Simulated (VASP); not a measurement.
Input of a VASP 6.6.1 run:

INCAR

```
  PREC = Accurate
  ENCUT = 520
  EDIFF = 1E-7
  ISMEAR = 0
  SIGMA = 0.05
  LREAL = F
  LASPH = T
  NELM = 150
  ALGO = Normal
  ISIF = 2
  LWAVE = F
  LCHARG = T
  ISPIN = 2
  MAGMOM = 2 0 0 0
  LORBIT = 11
  LMAXMIX = 4
  LDAU = T
  LDAUTYPE = 1
  LDAUL = 2 -1 -1
  LDAUU = 6 0 0
  LDAUJ = 0.7 0 0
  LDAUPRINT = 1
  GGA = PS
  LELF = T
  LVHAR = T
  NBANDS = 29
```

The input KPOINTS:

```
regular mesh
0
Gamma
  7 7 4
```

File POSCAR:

```
CuAgO2
1.0
    3.0378005600     -1.4044002600      0.0000000000
    3.0378005600      1.4044002600      0.0000000000
   -1.8135303300      0.0000000000      5.5857810300
Cu Ag O
1 1 2
Direct
    0.5000000000      0.5000000000      0.5000000000
    0.0000000000      0.0000000000      0.0000000000
    0.1457000000      0.1457000000      0.6990000000
    0.8543000000      0.8543000000      0.3010000000
```

Potentials or basis: VASP PAW PBE potentials, release 64 (Cu, Ag, O).

Command:

```bash
$ cat potpaw_PBE.64/Cu/POTCAR potpaw_PBE.64/Ag/POTCAR potpaw_PBE.64/O/POTCAR > POTCAR
$ mpirun -np 1 vasp_std > vasp.out
```

Q: What does it give for the largest force?

A: 0.394 eV/Å.

Q: What does it give for the net moment?

A: 0.02 μB per cell.

Q: What does it give for the site moments?

A: Cu +0.07; Ag -0.02; O -0.01 μB.

Forces in eV/Å, atoms in the order of the input:
```
Cu   0.000  0.000  0.000
Ag   0.000  0.000  0.000
O   -0.342  0.000  0.196
O    0.342  0.000 -0.196
```

Caveat: the cell stands under tension; the PAW data sets were made with another functional, which shifts forces and pressure a little.

Time and hardware: the PBEsol+U single point behind this (4 atoms in its input) took 5.7 min on one MPI rank of Intel Xeon Platinum 8275CL (Skylake/Cascade Lake). The host was shared with other jobs, which can slow a run.
